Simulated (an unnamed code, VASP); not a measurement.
## Two plane-wave programs on MgO

```
Mg O
1.0
     2.10220    2.10220    0.00000
    -2.10220    2.10220    0.00000
     0.08919    0.08919    4.20440
Mg O
2 2
Direct
  0.00000 0.00000 0.00000
  0.50000 0.50000 0.50000
  0.50000 0.50000 0.00000
  0.00000 0.00000 0.50000
```

Change from the starting cell: shear of c along a, cell held, atoms relaxed: +3.0 %.

Alike in both runs: task single point; functional r2SCAN; k mesh 8 × 8 × 6; occupations gaussian, width 0.02 eV; no spin polarisation.

|  | VASP | unnamed code |
| --- | --- | --- |
| version | VASP 6.6.1 | unnamed code |
| potentials or method | VASP PAW PBE potentials, release 64 (Mg_sv, O) | scalar-relativistic, plane waves, PAW |
| plane-wave cutoff (eV) | 920 | 500 |
| valence electrons in the cell | 32 | 32 |

```tsv
	VASP	unnamed code	unnamed code less VASP
gap on the k mesh at the Fermi level (eV)	5.57	5.56	-0.015
least direct gap on the mesh (eV)	5.57	5.56	-0.015
pressure (GPa)	0.7	0.0	-0.65
traceless stress, the component that is largest in VASP (GPa)	-3.35	-3.32	+0.032
```

VASP's potentials were made for PBE, not for r2SCAN. The functional is the same, so the differences come from potentials, cutoffs and numerics.

Run times:

|  | VASP | unnamed code |
| --- | --- | --- |
| wall time | not given | 9.3 s |
| run on | 1 core | 1 thread |
| processor | Intel Xeon Platinum 8488C (Sapphire Rapids) | Intel Xeon Platinum 8259CL (Skylake/Cascade Lake) |
| launch command | `mpirun -np 1 vasp_std > vasp.out` | `dft run input.yaml --threads 1 --pin off --max-ram 2560MiB --backend cpu --events-out ev --progress --plain --runs-dir out` |

Each run was timed once on a host shared with other jobs, which can slow it. A run may also have computed things that aren't shown. The unnamed code was a development build.
